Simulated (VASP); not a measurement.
AlN, 18 atoms in the cell. The cell holds a slab with vacuum, 18 atoms: a = 3.113 Å, b = 4.403 Å, c = 26.452 Å, α = 90.00°, β = 90.00°, γ = 90.00°. 

```yaml
Program: VASP 6.6.1
Task: single point
Functional: PBE
Potentials_or_basis: VASP PAW PBE potentials, release 64 (Al, N)
Cutoff: 520 eV
k_mesh: 8 × 6 × 1
Occupations: gaussian, width 0.03 eV
Spin: no spin polarisation
Dipole_correction: yes
Further_INCAR_settings: ALGO = Normal; EDIFF = 1e-06; NBANDS = 51; NELMDL = -8
```

Potentials or basis: VASP PAW PBE potentials, release 64 (Al, N).

Launch:

```bash
$ cat potpaw_PBE.64/Al/POTCAR potpaw_PBE.64/N/POTCAR > POTCAR
$ mpirun -np 1 vasp_std > vasp.out
```

Hardware: 1 thread of Oxide Virtual Turin-like Processor, with other jobs on the host.

Question: How long does it take, and how much memory?

Answer: Run time: 16 min on 1 thread of Oxide Virtual Turin-like Processor (shared host), peak memory 0.52 GiB. Counts: scf iterations 28, k points 20.
